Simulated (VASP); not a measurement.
# Na (Fm-3m) in VASP: notebook

The runs below take Na through single point, relaxation of cell and atoms, with PBEsol.

Program: VASP 6.6.1. These are calculated values, not measurements. Logs are shortened: lines on timing, memory, paths and dates and some standing lists are left out, and cuts for length are marked.

**1. The cell of the first run**

It takes space group Fm-3m (No. 225, cubic). The conventional cell has a = 5.259 Å, b = 5.259 Å, c = 5.259 Å, α = 90.00°, β = 90.00°, γ = 90.00°. Within 4.9 Å of Na (site symmetry m-3m) lie 12 Na at 3.72 Å.

This isn't the form of Na at room conditions, which is bcc.

**2. Single point, PBEsol**

The input, INCAR:

```
SYSTEM = Na
ALGO = Normal
EDIFF = 1E-6
ENCUT = 520
GGA = PS
ISIF = 2
ISMEAR = 1
LASPH = .True.
LCHARG = .True.
LELF = .True.
LREAL = .False.
LVHAR = .True.
LWAVE = .False.
NBANDS = 22
NELM = 80
PREC = Accurate
SIGMA = 0.1
```

The input, KPOINTS:

```
k-points
0
Gamma
  4 4 4
  0 0 0
```

The input, POSCAR:

```
Na
1.0
    5.2590848345      0.0000000000      0.0000000000
    0.0000000000      5.2590848345      0.0000000000
    0.0000000000      0.0000000000      5.2590848345
Na
4
Direct
    0.0000000000      0.0000000000      0.0000000000
    0.0000000000      0.5000000000      0.5000000000
    0.5000000000      0.0000000000      0.5000000000
    0.5000000000      0.5000000000      0.0000000000
```

Potentials or basis: VASP PAW PBE potentials, release 64 (Na_pv).

Run with:

```bash
> cat potpaw_PBE.64/Na_pv/POTCAR > POTCAR
> mpirun -np 1 vasp_std > vasp.out
```

OUTCAR:

```text
SYSTEM = Na
   EDIFF = 1E-6
   ENCUT = 520
   GGA = PS
   ISIF = 2
   ISMEAR = 1
   LASPH = .True.
   LREAL = .False.
   NELM = 80
   PREC = Accurate

 ion  position               nearest neighbor table
   1  0.000  0.000  0.000-
   2  0.000  0.500  0.500-
   3  0.500  0.000  0.500-
   4  0.500  0.500  0.000-

  LATTYP: Found a simple cubic cell.
 ALAT       =     5.2590848345

  Lattice vectors:

 A1 = (   5.2590848345,   0.0000000000,   0.0000000000)
 A2 = (   0.0000000000,   5.2590848345,   0.0000000000)
 A3 = (   0.0000000000,   0.0000000000,   5.2590848345)

Analysis of symmetry for initial positions (statically):
=====================================================================
 Subroutine PRICEL returns following result:

  LATTYP: Found a face centered cubic cell.
 ALAT       =     5.2590848345

  Lattice vectors:

 A1 = (   2.6295424173,  -2.6295424173,   0.0000000000)
 A2 = (   2.6295424173,   0.0000000000,   2.6295424173)
 A3 = (   0.0000000000,  -2.6295424173,   2.6295424173)

   4 primitive cells build up your supercell.

 Routine SETGRP: Setting up the symmetry group for a
 simple cubic supercell.

 Subroutine GETGRP returns: Found 48 space group operations
 (whereof 48 operations were pure point group operations)
 out of a pool of 48 trial point group operations.

The static configuration has the point symmetry O_h .

Analysis of symmetry for dynamics (positions and initial velocities):
=====================================================================
 Subroutine PRICEL returns following result:

  LATTYP: Found a face centered cubic cell.
 ALAT       =     5.2590848345

  Lattice vectors:

 A1 = (   2.6295424173,  -2.6295424173,   0.0000000000)
 A2 = (   2.6295424173,   0.0000000000,   2.6295424173)
 A3 = (   0.0000000000,  -2.6295424173,   2.6295424173)

   4 primitive cells build up your supercell.

 Routine SETGRP: Setting up the symmetry group for a
 simple cubic supercell.

 Subroutine GETGRP returns: Found 48 space group operations
 (whereof 48 operations were pure point group operations)
 out of a pool of 48 trial point group operations.

The dynamic configuration has the point symmetry O_h .

 Subroutine INISYM returns: Found 48 space group operations
[... 73 lines left out ...]
   ICHARG =      2    charge: 1-file 2-atom 10-const
   ISPIN  =      1    spin polarized calculation?
   LNONCOLLINEAR =      F non collinear calculations
   LSORBIT =      F    spin-orbit coupling
   LASPH  =      T    aspherical Exc in radial PAW
   ENCUT  =  520.0 eV  38.22 Ry    6.18 a.u.   9.78  9.78  9.78*2*pi/ulx,y,z
   NELM   =     80;   NELMIN=  2; NELMDL= -5     # of ELM steps
   EDIFF  = 0.1E-05   stopping-criterion for ELM
   LREAL  =      F    real-space projection
   EDIFFG = 0.1E-04   stopping-criterion for IOM
   NSW    =      0    number of steps for IOM
   IBRION =     -1    ionic relax: 0-MD 1-quasi-New 2-CG
   NFREE  =      0    steps in history (QN), initial steepest desc. (CG)
   ISIF   =      2    stress and relaxation
   ISYM   =      2    0-nonsym 1-usesym 2-fastsym
   POTIM  = 0.5000    time-step for ionic-motion
   TEBEG  =    0.0;   TEEND  =   0.0 temperature during run
   PSTRESS=    0.0 pullay stress
   NELECT =      28.0000    total number of electrons
   NUPDOWN=      -1.0000    fix difference up-down
   EMIN   =  10.00;   EMAX   =-10.00  energy-range for DOS
   EFERMI =   0.00;   METHOD = LEGACY
   ISMEAR =     1;   SIGMA  =   0.10  broadening in eV -4-tet -1-fermi 0-gaus
   EFERMI_NEDOS =   21; number of points for ismear=-14 and -15
   IALGO  =     38    algorithm
   IMIX   =      4    mixing-type and parameters
     AMIX     =   0.40;   BMIX     =  1.00
     AMIX_MAG =   1.60;   BMIX_MAG =  1.00
  volume/ion in A,a.u.               =      36.36       245.40
  Fermi-wavevector in a.u.,A,eV,Ry     =   0.945259  1.786280 12.156995  0.893514
  Thomas-Fermi vector in A             =   2.073143
   LORBIT       =      0    0 simple, 1 ext, 2 COOP (PROOUT), +10 PAW based schemes
   GGA     = PS    functional components
   LHFCALC =     F    Hartree Fock is set to
   AEXX    =    0.0000 exact exchange contribution
   IVDW    =     0    specifies the selected vdW correction
   LEPSILON=     F    determine dielectric tensor
   LRPA    =     F    only Hartree local field effects (RPA)
 non-spin polarized calculation
 Methfessel and Paxton  Order N= 1 SIGMA  =   0.10
  energy-cutoff  :      520.00
  volume of cell :      145.46
 maximum number of plane-waves:      3952
 NGX is ok and might be reduce to    40

 number of electron      28.0000028 magnetization

 Free energy of the ion-electron system (eV)
  ---------------------------------------------------
  ext. energy  EPLUGINS =         0.00000000
  ---------------------------------------------------
  free energy    TOTEN  =        -5.53155776 eV

  energy without entropy =       -5.52492872  energy(sigma->0) =       -5.52934808

 E-fermi :   0.4057     XC(G=0):  -6.5519

 val. band max:        0.1139515865   @ k =   0.2500   0.0000   0.0000
 cond. band min:       0.4428941839   @ k =   0.2500   0.2500   0.0000
 fundamental gap:      0.3289425974
 Fermi energy:         0.4057156385

 k-point     1 :       0.0000    0.0000    0.0000
  band No.  band energies     occupation
      1     -24.4418      2.00000
      2     -24.4418      2.00000
      3     -24.4418      2.00000
      4     -24.4199      2.00000
      5     -24.4199      2.00000
      6     -24.4199      2.00000
[... 239 lines left out ...]
     21      10.5914      0.00000
     22      10.5914      0.00000

------------------------ aborting loop because EDIFF is reached ----------------------------------------

  FORCE on cell =-STRESS in cart. coord.  units (eV):
  Direction    XX          YY          ZZ          XY          YZ          ZX
  --------------------------------------------------------------------------------------
  -------------------------------------------------------------------------------------
  Total        0.0323850      0.0323850      0.0323850      0.0000000     -0.0000000      0.0000000
  in kB        0.3567170      0.3567170      0.3567170      0.0000000     -0.0000000      0.0000000
  external PRESSURE =       0.3567170 kB  Pullay stress =       0.0000000 kB

 VOLUME and BASIS-vectors are now :
 -----------------------------------------------------------------------------
  energy-cutoff  :      520.00
  volume of cell :      145.46
      direct lattice vectors                 reciprocal lattice vectors
     5.259084835  0.000000000  0.000000000     0.190147151  0.000000000  0.000000000
     0.000000000  5.259084835  0.000000000     0.000000000  0.190147151  0.000000000
     0.000000000  0.000000000  5.259084835     0.000000000  0.000000000  0.190147151

 POSITION                                       TOTAL-FORCE (eV/Angst)
 -----------------------------------------------------------------------------------
      0.00000      0.00000      0.00000         0.000000     -0.000000      0.000000
      0.00000      2.62954      2.62954        -0.000000      0.000000      0.000000
      2.62954      0.00000      2.62954         0.000000      0.000000     -0.000000
      2.62954      2.62954      0.00000        -0.000000      0.000000     -0.000000
 -----------------------------------------------------------------------------------
    total drift:                               -0.000000      0.000000     -0.000000

  FREE ENERGIE OF THE ION-ELECTRON SYSTEM (eV)
  ---------------------------------------------------
  free  energy   TOTEN  =        -5.5315577575 eV

  energy  without entropy=       -5.5249287164  energy(sigma->0) =       -5.52934808
```

OSZICAR:

```text
N       E                     dE             d eps       ncg     rms          rms(c)
DAV:   1     0.229167175511E+03    0.22917E+03   -0.14729E+04   464   0.122E+03
DAV:   2     0.686440627212E+01   -0.22230E+03   -0.21954E+03   464   0.348E+02
DAV:   3    -0.524865436928E+01   -0.12113E+02   -0.11664E+02   530   0.103E+02
DAV:   4    -0.553404134701E+01   -0.28539E+00   -0.28252E+00   476   0.141E+01
DAV:   5    -0.554065762205E+01   -0.66163E-02   -0.66161E-02   530   0.235E+00    0.472E-01
DAV:   6    -0.553395849685E+01    0.66991E-02   -0.10904E-02   514   0.138E+00    0.287E-01
DAV:   7    -0.553176387329E+01    0.21946E-02   -0.96316E-03   488   0.115E+00    0.914E-02
DAV:   8    -0.553155621294E+01    0.20766E-03   -0.99567E-04   512   0.509E-01    0.665E-03
DAV:   9    -0.553155717753E+01   -0.96459E-06   -0.14584E-05   476   0.465E-02    0.267E-03
DAV:  10    -0.553155775750E+01   -0.57997E-06   -0.75506E-07   268   0.130E-02
   1 F= -.55315578E+01 E0= -.55293481E+01  d E =-.662904E-02
```

Wall time 26 s (1 thread of Intel Xeon 6975P-C (Granite Rapids), shared host); peak memory 0.23 GiB.

What came out:

| Property | Result |
| --- | --- |
| Free energy | -5.5316 eV |
| Pressure | 0.0 GPa |
| Band gap on the k mesh | zero (bands 14 and 15 overlap by 2.36 eV) |

Levels at points of the mesh, in eV from the Fermi level:
| k point | band 11 | band 12 | band 13 | band 14 | band 15 | band 16 | band 17 | band 18 |
| --- | --- | --- | --- | --- | --- | --- | --- | --- |
| (0.00, 0.00, 0.00) | -24.81 | -24.81 | -3.37 | 1.74 | 1.74 | 1.74 | 2.30 | 2.30 |
| (0.50, 0.00, 0.00) | -24.82 | -24.82 | -1.98 | -1.98 | 2.96 | 2.96 | 2.96 | 2.96 |
| (0.50, 0.50, 0.00) | -24.82 | -24.82 | -0.63 | -0.63 | -0.63 | -0.63 | 4.20 | 4.20 |
| (0.50, 0.50, 0.50) | -24.82 | -24.82 | 0.50 | 0.50 | 0.50 | 0.50 | 0.94 | 0.94 |

Caveat: the PAW data sets were made with another functional, which shifts forces and pressure a little.

**3. Single point, PBEsol**

The input, INCAR:

```
  PREC = Accurate
  ENCUT = 520
  EDIFF = 1E-6
  ISMEAR = 1
  SIGMA = 0.1
  LREAL = False
  LASPH = True
  NELM = 100
  ALGO = Normal
  ISIF = 2
  LWAVE = False
  LCHARG = True
  GGA = PS
  LELF = True
  LVHAR = True
  NBANDS = 22
```

The input, KPOINTS:

```
Automatic mesh
0
Gamma
  4 4 4
```

POSCAR is that of step 2.

Potentials or basis: VASP PAW PBE potentials, release 64 (Na_pv).

Run with:

```bash
> cat potpaw_PBE.64/Na_pv/POTCAR > POTCAR
> mpirun -np 1 vasp_std > vasp.out
```

Wall time 24 s (1 thread of Intel Xeon 6975P-C (Granite Rapids), shared host); peak memory 0.22 GiB.

The run converged. Its results:

```
Free energy            : -5.5316 eV
Pressure               : 0.0 GPa
Band gap on the k mesh : zero (bands 14 and 15 overlap by 2.36 eV)
```

Levels at points of the mesh, in eV from the Fermi level:
```csv
k point,band 10,band 11,band 12,band 13,band 14,band 15,band 16,band 17,band 18,band 19
"(0.00, 0.00, 0.00)",-24.81,-24.81,-24.81,-3.37,1.74,1.74,1.74,2.30,2.30,2.30
"(0.50, 0.00, 0.00)",-24.82,-24.82,-24.82,-1.98,-1.98,2.96,2.96,2.96,2.96,3.06
"(0.50, 0.50, 0.00)",-24.82,-24.82,-24.82,-0.63,-0.63,-0.63,-0.63,4.20,4.20,4.20
"(0.50, 0.50, 0.50)",-24.82,-24.82,-24.82,0.50,0.50,0.50,0.50,0.94,0.94,0.94
```

Caveat: the PAW data sets were made with another functional, which shifts forces and pressure a little.

**4. Relaxation of cell and atoms, PBEsol**

The input, INCAR:

```
SYSTEM = Na
PREC = Accurate
ENCUT = 600
EDIFF = 1E-6
ISMEAR = 1
SIGMA = 0.1
LREAL = .False.
LASPH = .True.
NELM = 80
ALGO = Normal
ISIF = 3
LWAVE = .False.
LCHARG = .False.
GGA = PS
IBRION = 2
NSW = 60
EDIFFG = -0.02
```

The input, KPOINTS:

```
regular mesh
0
Gamma
  4 4 4
  0 0 0
```

POSCAR is that of step 3.

Run with:

```bash
> cat potpaw_PBE.64/Na_pv/POTCAR > POTCAR
> mpirun -np 1 vasp_std > vasp.out
```

Wall time 26 s (1 thread of Intel Xeon 6975P-C (Granite Rapids), shared host); peak memory 0.24 GiB.

It converged, with:

```yaml
Free_energy: -5.5316 eV
Pressure_after_relaxing: 0.0 GPa
Band_gap_on_the_k_mesh: zero (bands 14 and 15 overlap by 2.36 eV)
```

Final structure:
```
CELL_PARAMETERS angstrom
5.25908 0.00000 0.00000
0.00000 5.25908 0.00000
0.00000 0.00000 5.25908
ATOMIC_POSITIONS crystal
Na 0.00000 0.00000 0.00000
Na 0.00000 0.50000 0.50000
Na 0.50000 0.00000 0.50000
Na 0.50000 0.50000 0.00000
```

Levels at points of the mesh, in eV from the Fermi level:
```csv
k point,band 12,band 13,band 14,band 15,band 16,band 17
"(0.00, 0.00, 0.00)",-24.81,-3.36,1.74,1.74,1.74,2.30
"(0.50, 0.00, 0.00)",-24.82,-1.98,-1.98,2.96,2.96,2.96
"(0.50, 0.50, 0.00)",-24.82,-0.63,-0.63,-0.63,-0.63,4.20
"(0.50, 0.50, 0.50)",-24.82,0.50,0.50,0.50,0.50,0.94
```

Caveat: the relaxation stopped at its first step, so nothing moved; the PAW data sets were made with another functional, which shifts forces and pressure a little.

**5. Relaxation of cell and atoms, PBEsol**

This run uses another cell than the first one, of 39.15 Å³/atom.

The input, INCAR:

```
SYSTEM = Na
  ALGO = Normal
  EDIFF = 1E-6
  EDIFFG = -0.02
  ENCUT = 600
  GGA = PS
  IBRION = 2
  ISIF = 3
  ISMEAR = 1
  LASPH = .TRUE.
  LCHARG = .FALSE.
  LREAL = .FALSE.
  LWAVE = .FALSE.
  NELM = 60
  NSW = 60
  PREC = Accurate
  SIGMA = 0.1
```

The input, KPOINTS:

```
k-points
0
G
  4 4 4
  0 0 0
```

The input, POSCAR:

```
Na
1.0
    5.3900000000      0.0000000000      0.0000000000
    0.0000000000      5.3900000000      0.0000000000
    0.0000000000      0.0000000000      5.3900000000
Na
4
Direct
    0.0000000000      0.0000000000      0.0000000000
    0.0000000000      0.5000000000      0.5000000000
    0.5000000000      0.0000000000      0.5000000000
    0.5000000000      0.5000000000      0.0000000000
```

Run with:

```bash
> cat potpaw_PBE.64/Na_pv/POTCAR > POTCAR
> mpirun -np 1 vasp_std > vasp.out
```

It took 90 s on 1 thread of Intel Xeon 6975P-C (Granite Rapids), shared host; peak memory 0.31 GiB.

Results (log left out):

```yaml
Free_energy: -5.5328 eV
Relaxed_volume: 36.67 Å³/atom
Relaxed_cell: a = 5.274 Å, b = 5.274 Å, c = 5.274 Å, α = 90.00°, β = 90.00°, γ = 90.00°
Space_group_after_relaxing_to_0.1_Å: Fm-3m (No. 225)
Energy_gained_by_relaxing: 4.2 meV/atom
Ionic_steps: 3
Pressure_after_relaxing: -0.1 GPa
Band_gap_on_the_k_mesh: zero (bands 14 and 15 overlap by 2.35 eV)
```

The path:
| step | energy change (eV) | largest force (eV/Å) | pressure (GPa) | volume (Å³) |
| --- | --- | --- | --- | --- |
| 1 | 0.0000 | 0.0000 | -0.47 | 156.59 |
| 2 | -0.0069 | 0.0000 | -0.38 | 153.99 |
| 3 | -0.0167 | 0.0000 | -0.05 | 146.67 |

Final structure:
```
CELL_PARAMETERS angstrom
5.27362 0.00000 0.00000
0.00000 5.27362 0.00000
0.00000 0.00000 5.27362
ATOMIC_POSITIONS crystal
Na 0.00000 0.00000 0.00000
Na 0.00000 0.50000 0.50000
Na 0.50000 0.00000 0.50000
Na 0.50000 0.50000 0.00000
```

Levels at points of the mesh, in eV from the Fermi level:
```csv
k point,band 11,band 12,band 13,band 14,band 15,band 16,band 17,band 18
"(0.00, 0.00, 0.00)",-24.82,-24.82,-3.35,1.73,1.73,1.73,2.29,2.29
"(0.50, 0.00, 0.00)",-24.82,-24.82,-1.97,-1.97,2.94,2.94,2.94,2.94
"(0.50, 0.50, 0.00)",-24.82,-24.82,-0.62,-0.62,-0.62,-0.62,4.18,4.18
"(0.50, 0.50, 0.50)",-24.82,-24.82,0.50,0.50,0.50,0.50,0.94,0.94
```

Caveat: the PAW data sets were made with another functional, which shifts forces and pressure a little.

**6. The runs side by side**

```tsv
task	cell	cutoff (eV)	gap on the mesh (eV)	pressure (GPa)
single point	a = 5.259 Å, 4 atoms	520	none	0.0
relaxation of cell and atoms	relaxed from a = 5.259 Å, 4 atoms	600	none	0.0
relaxation of cell and atoms	relaxed from a = 5.390 Å, 4 atoms	600	none	-0.1
```

Alike in all rows: level PBEsol; potentials or basis VASP PAW PBE potentials, release 64 (Na_pv); no spin polarisation; k mesh 4 × 4 × 4; smearing methfessel-paxton 0.1 eV.

Caveats: the PAW data sets were made with another functional, which shifts forces and pressure a little; the relaxation stopped at its first step, so nothing moved (at least some runs).

Total energies depend on the potentials used, so only differences within one code and one set of settings carry meaning.

The gap in the log of VASP goes by the Fermi energy; the results here count the filled bands.